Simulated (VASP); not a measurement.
# As in VASP: single point with LDA

Aim: the single point of As with LDA.

All numbers are computed with VASP 6.6.1; they aren't measurements. Logs are shortened: lines on timing, memory, paths and dates and some standing lists are left out, and cuts for length are marked.

**1. The cell of the first run**

The cell holds a slab with vacuum, 2 atoms: a = 3.593 Å, b = 3.593 Å, c = 22.020 Å, α = 90.00°, β = 90.00°, γ = 120.00°.

**2. Single point, LDA**

INCAR

```
ALGO     = Normal         # electronic algorithm
DIPOL    = 0.5 0.5 0.626
EDIFF    = 1E-6           # SCF threshold, eV
ENCUT    = 400            # plane-wave cutoff, eV
GGA_COMPAT= F            
IDIPOL   = 3            
ISIF     = 2              # what is computed and relaxed
ISMEAR   = 0              # smearing method
LASPH    = T              # aspherical terms in the spheres
LCHARG   = F              # write CHGCAR
LDIPOL   = T            
LREAL    = F              # projectors in reciprocal space
LWAVE    = F              # write WAVECAR
NBANDS   = 12             # bands
NELM     = 120            # most SCF steps
NELMDL   = -8           
PREC     = Accurate       # precision mode
SIGMA    = 0.04           # smearing width, eV
```

KPOINTS

```
k-points
0
Gamma
  12 12 1
```

POSCAR

```
As
1.0
    3.5928240500      0.0000000000      0.0000000000
   -1.7964120250      3.1114768986      0.0000000000
    0.0000000000      0.0000000000     22.0200000000
As
2
Direct
    0.0000000000      0.0000000000      0.5951328048
    0.6666666667      0.3333333333      0.6569768875
```

Potentials or basis: VASP PAW LDA potentials, release 64 (As).

On the command line:

```sh
> cat potpaw_LDA.64/As/POTCAR > POTCAR
> mpirun -np 1 vasp_std > vasp.out
```

OUTCAR:

```text
EDIFF = 1E-6
   ENCUT = 400
   ISIF = 2
   ISMEAR = 0
   LASPH = T
   LREAL = F
   NELM = 120
   NELMDL = -8
   PREC = Accurate

 ion  position               nearest neighbor table
   1  0.000  0.000  0.595-   2 2.48   2 2.48   2 2.48
   2  0.667  0.333  0.657-   1 2.48   1 2.48   1 2.48

  LATTYP: Found a hexagonal cell.
 ALAT       =     3.5928240500
 C/A-ratio  =     6.1288834893

  Lattice vectors:

 A1 = (   3.5928240500,   0.0000000000,   0.0000000000)
 A2 = (  -1.7964120250,   3.1114768986,   0.0000000000)
 A3 = (   0.0000000000,   0.0000000000,  22.0200000000)

Analysis of symmetry for initial positions (statically):
=====================================================================
 Subroutine PRICEL returns:
 Original cell was already a primitive cell.

 Routine SETGRP: Setting up the symmetry group for a
 hexagonal supercell.

 Subroutine GETGRP returns: Found 12 space group operations
 (whereof  6 operations were pure point group operations)
 out of a pool of 24 trial point group operations.

The static configuration has the point symmetry C_3v.
 The point group associated with its full space group is D_3d.

Analysis of symmetry for dynamics (positions and initial velocities):
=====================================================================
 Subroutine PRICEL returns:
 Original cell was already a primitive cell.

 Routine SETGRP: Setting up the symmetry group for a
 hexagonal supercell.

 Subroutine GETGRP returns: Found 12 space group operations
 (whereof  6 operations were pure point group operations)
 out of a pool of 24 trial point group operations.

The dynamic configuration has the point symmetry C_3v.
 The point group associated with its full space group is D_3d.

 Subroutine INISYM returns: Found 12 space group operations
 (whereof  6 operations are pure point group operations),
 and found     1 'primitive' translations

----------------------------------------------------------------------------------------

                                     Primitive cell

  volume of cell :     246.1613

  direct lattice vectors                    reciprocal lattice vectors
     3.592824050  0.000000000  0.000000000     0.278332584  0.160695392  0.000000000
    -1.796412025  3.111476899  0.000000000     0.000000000  0.321390784  0.000000000
     0.000000000  0.000000000 22.020000000     0.000000000  0.000000000  0.045413261

  length of vectors
     3.592824050  3.592824050 22.020000000     0.321390784  0.321390784  0.045413261

  position of ions in fractional coordinates (direct lattice)
     0.000000000  0.000000000  0.595132805
     0.666666667  0.333333333  0.656976888

  ion indices of the primitive-cell ions
   primitive index   ion index
                 1           1
                 2           2

----------------------------------------------------------------------------------------

 KPOINTS: k-points

Automatic generation of k-mesh.
 Grid dimensions read from file:
 generate k-points for:   12   12    1

 Generating k-lattice:

  Cartesian coordinates                     Fractional coordinates (reciprocal lattice)
     0.023194382  0.013391283  0.000000000     0.083333333 -0.000000000  0.000000000
     0.000000000  0.026782565  0.000000000     0.000000000  0.083333333  0.000000000
     0.000000000  0.000000000  0.045413261     0.000000000  0.000000000  1.000000000

  Length of vectors
     0.026782565  0.026782565  0.045413261

  Shift w.r.t. Gamma in fractional coordinates (k-lattice)
     0.000000000  0.000000000  0.000000000

 Subroutine IBZKPT returns following result:
 ===========================================

 Found     19 irreducible k-points:

 Following reciprocal coordinates:
            Coordinates               Weight
  0.000000  0.000000  0.000000      1.000000
  0.083333 -0.000000  0.000000      6.000000
  0.166667  0.000000  0.000000      6.000000
  0.250000 -0.000000  0.000000      6.000000
  0.333333  0.000000  0.000000      6.000000
  0.416667  0.000000  0.000000      6.000000
[... 11 lines left out ...]
  0.333333  0.250000  0.000000     12.000000
  0.333333  0.333333  0.000000      2.000000
   k-points           NKPTS =     19   k-points in BZ     NKDIM =     19   number of bands    NBANDS=     12
   number of dos      NEDOS =    301   number of ions     NIONS =      2
   total plane-waves  NPLWV =  82944
   dimension x,y,z NGX =    24 NGY =   24 NGZ =  144
   dimension x,y,z NGXF=    48 NGYF=   48 NGZF=  288
   ions per type =               2
   NGX,Y,Z   is equivalent  to a cutoff of  11.11, 11.11, 10.87 a.u.
   NGXF,Y,Z  is equivalent  to a cutoff of  22.21, 22.21, 21.74 a.u.
 SYSTEM =  unknown system
   PREC   = accura    normal or accurate (medium, high low for compatibility)
   ISTART =      0    job   : 0-new  1-cont  2-samecut
   ICHARG =      2    charge: 1-file 2-atom 10-const
   ISPIN  =      1    spin polarized calculation?
   LNONCOLLINEAR =      F non collinear calculations
   LSORBIT =      F    spin-orbit coupling
   LASPH  =      T    aspherical Exc in radial PAW
   ENCUT  =  400.0 eV  29.40 Ry    5.42 a.u.   5.86  5.86 35.91*2*pi/ulx,y,z
   NELM   =    120;   NELMIN=  2; NELMDL= -8     # of ELM steps
   EDIFF  = 0.1E-05   stopping-criterion for ELM
   LREAL  =      F    real-space projection
   EDIFFG = 0.1E-04   stopping-criterion for IOM
   NSW    =      0    number of steps for IOM
   IBRION =     -1    ionic relax: 0-MD 1-quasi-New 2-CG
   NFREE  =      0    steps in history (QN), initial steepest desc. (CG)
   ISIF   =      2    stress and relaxation
   ISYM   =      2    0-nonsym 1-usesym 2-fastsym
   POTIM  = 0.5000    time-step for ionic-motion
   TEBEG  =    0.0;   TEEND  =   0.0 temperature during run
   PSTRESS=    0.0 pullay stress
   NELECT =      10.0000    total number of electrons
   NUPDOWN=      -1.0000    fix difference up-down
   EMIN   =  10.00;   EMAX   =-10.00  energy-range for DOS
   EFERMI =   0.00;   METHOD = LEGACY
   ISMEAR =     0;   SIGMA  =   0.04  broadening in eV -4-tet -1-fermi 0-gaus
   EFERMI_NEDOS =   21; number of points for ismear=-14 and -15
   IALGO  =     38    algorithm
   IMIX   =      4    mixing-type and parameters
     AMIX     =   0.40;   BMIX     =  1.00
     AMIX_MAG =   1.60;   BMIX_MAG =  1.00
  volume/ion in A,a.u.               =     123.08       830.59
  Fermi-wavevector in a.u.,A,eV,Ry     =   0.562775  1.063491  4.309180  0.316716
  Thomas-Fermi vector in A             =   1.599637
   LORBIT       =      0    0 simple, 1 ext, 2 COOP (PROOUT), +10 PAW based schemes
   GGA     = CA    functional components
   LHFCALC =     F    Hartree Fock is set to
   AEXX    =    0.0000 exact exchange contribution
   IVDW    =     0    specifies the selected vdW correction
   LEPSILON=     F    determine dielectric tensor
   LRPA    =     F    only Hartree local field effects (RPA)
 non-spin polarized calculation
 Gauss-broadening in eV      SIGMA  =   0.04
  energy-cutoff  :      400.00
  volume of cell :      246.16
 maximum number of plane-waves:      4490
 NGX is ok and might be reduce to    24

 number of electron      10.0000000 magnetization

 dipolmoment           0.000000      0.000000     -0.000000 electrons x Angstroem

 number of electron       9.9999997 magnetization

 dipolmoment           0.000000      0.000000      0.000001 electrons x Angstroem

 Free energy of the ion-electron system (eV)
  ---------------------------------------------------
  ext. energy  EPLUGINS =         0.00000000
  ---------------------------------------------------
  free energy    TOTEN  =       -10.44063066 eV

  energy without entropy =      -10.44063066  energy(sigma->0) =      -10.44063066

 E-fermi :  -3.8324     XC(G=0):  -2.4358

 val. band max:       -3.9997679849   @ k =   0.0000   0.0000   0.0000
 cond. band min:      -2.3483465995   @ k =   0.3333   0.0000   0.0000
 fundamental gap:      1.6514213853
 Fermi energy:        -3.8323541784

 k-point     1 :       0.0000    0.0000    0.0000
  band No.  band energies     occupation
      1     -17.5568      2.00000
      2     -11.0121      2.00000
      3      -4.3682      2.00000
      4      -3.9998      2.00000
      5      -3.9998      2.00000
      6      -2.1073      0.00000
      7      -0.4116      0.00000
      8      -0.4116      0.00000
      9       1.1759      0.00000
     10       1.4805      0.00000
     11       2.0873      0.00000
     12       2.5162      0.00000

 k-point     2 :       0.0833   -0.0000    0.0000
  band No.  band energies     occupation
      1     -17.4636      2.00000
      2     -11.0010      2.00000
      3      -4.9170      2.00000
      4      -4.3210      2.00000
      5      -4.2086      2.00000
      6      -1.4421      0.00000
      7      -0.5315      0.00000
      8      -0.1894      0.00000
      9       1.3017      0.00000
     10       1.5880      0.00000
     11       2.1919      0.00000
     12       2.6258      0.00000

 k-point     3 :       0.1667    0.0000    0.0000
  band No.  band energies     occupation
      1     -17.1865      2.00000
      2     -11.0200      2.00000
      3      -6.2433      2.00000
      4      -4.6717      2.00000
      5      -4.2180      2.00000
      6      -1.7106      0.00000
      7       0.1657      0.00000
      8       0.2549      0.00000
      9       1.6190      0.00000
     10       1.9093      0.00000
     11       2.4903      0.00000
     12       2.9384      0.00000
[... 211 lines left out ...]
 k-point    18 :       0.3333    0.2500    0.0000
  band No.  band energies     occupation
      1     -14.5964      2.00000
      2     -13.3476      2.00000
      3      -8.1778      2.00000
      4      -6.3440      2.00000
      5      -5.3984      2.00000
      6      -1.6224      0.00000
      7       0.2641      0.00000
      8       0.8314      0.00000
      9       3.7755      0.00000
     10       4.4572      0.00000
     11       4.8403      0.00000
     12       5.2350      0.00000

 k-point    19 :       0.3333    0.3333    0.0000
  band No.  band energies     occupation
      1     -13.9572      2.00000
      2     -13.9572      2.00000
      3      -8.4162      2.00000
      4      -5.8478      2.00000
      5      -5.8478      2.00000
      6      -1.8742      0.00000
      7       0.7603      0.00000
      8       0.7603      0.00000
      9       4.1427      0.00000
     10       4.9470      0.00000
     11       4.9471      0.00000
     12       5.7659      0.00000

------------------------ aborting loop because EDIFF is reached ----------------------------------------

 vacuum level on the upper side and lower side of the slab       (xc-potential included)        -0.008        -0.008

  FORCE on cell =-STRESS in cart. coord.  units (eV):
  Direction    XX          YY          ZZ          XY          YZ          ZX
  --------------------------------------------------------------------------------------
  -------------------------------------------------------------------------------------
  Total       -0.9061389     -0.9061389      0.1145715      0.0000000      0.0000000     -0.0000000
  in kB       -5.8977386     -5.8977386      0.7457057      0.0000000      0.0000000     -0.0000000
  external PRESSURE =      -3.6832571 kB  Pullay stress =       0.0000000 kB

 VOLUME and BASIS-vectors are now :
 -----------------------------------------------------------------------------
  energy-cutoff  :      400.00
  volume of cell :      246.16
      direct lattice vectors                 reciprocal lattice vectors
     3.592824050  0.000000000  0.000000000     0.278332584  0.160695392  0.000000000
    -1.796412025  3.111476899  0.000000000     0.000000000  0.321390784  0.000000000
     0.000000000  0.000000000 22.020000000     0.000000000  0.000000000  0.045413261

 POSITION                                       TOTAL-FORCE (eV/Angst)
 -----------------------------------------------------------------------------------
      0.00000      0.00000     13.10482         0.000000      0.000000     -0.089397
      1.79641      1.03716     14.46663        -0.000000      0.000000      0.089397
 -----------------------------------------------------------------------------------
    total drift:                               -0.000000      0.000000      0.000014

  FREE ENERGIE OF THE ION-ELECTRON SYSTEM (eV)
  ---------------------------------------------------
  free  energy   TOTEN  =       -10.4406306555 eV

  energy  without entropy=      -10.4406306555  energy(sigma->0) =      -10.44063066

 vacuum level on the upper side and lower side of the slab         1.754         1.757
```

Run time: 86 s. Hardware: 1 thread of Intel Xeon 8481C, shared host; peak memory 0.21 GiB.

What came out:

| Quantity | Value |
| --- | --- |
| Free energy | -10.4406 eV |
| Largest force | 0.089 eV/Å |
| Band gap on the k mesh | 1.65 eV (least direct gap 1.89 eV) |

Forces on the atoms (eV/Å):
```
As   0.000  0.000 -0.089
As   0.000  0.000  0.089
```

Levels at points of the mesh, in eV from the valence-band top:
| k point | band 1 | band 2 | band 3 | band 4 | band 5 | band 6 | band 7 | band 8 | band 9 | band 10 |
| --- | --- | --- | --- | --- | --- | --- | --- | --- | --- | --- |
| (0.00, 0.00, 0.00) | -13.56 | -7.01 | -0.37 | 0.00 | 0.00 | 1.89 | 3.59 | 3.59 | 5.18 | 5.48 |
| (0.50, 0.00, 0.00) | -11.09 | -9.11 | -3.30 | -1.90 | -1.43 | 1.96 | 3.32 | 4.72 | 6.40 | 8.53 |
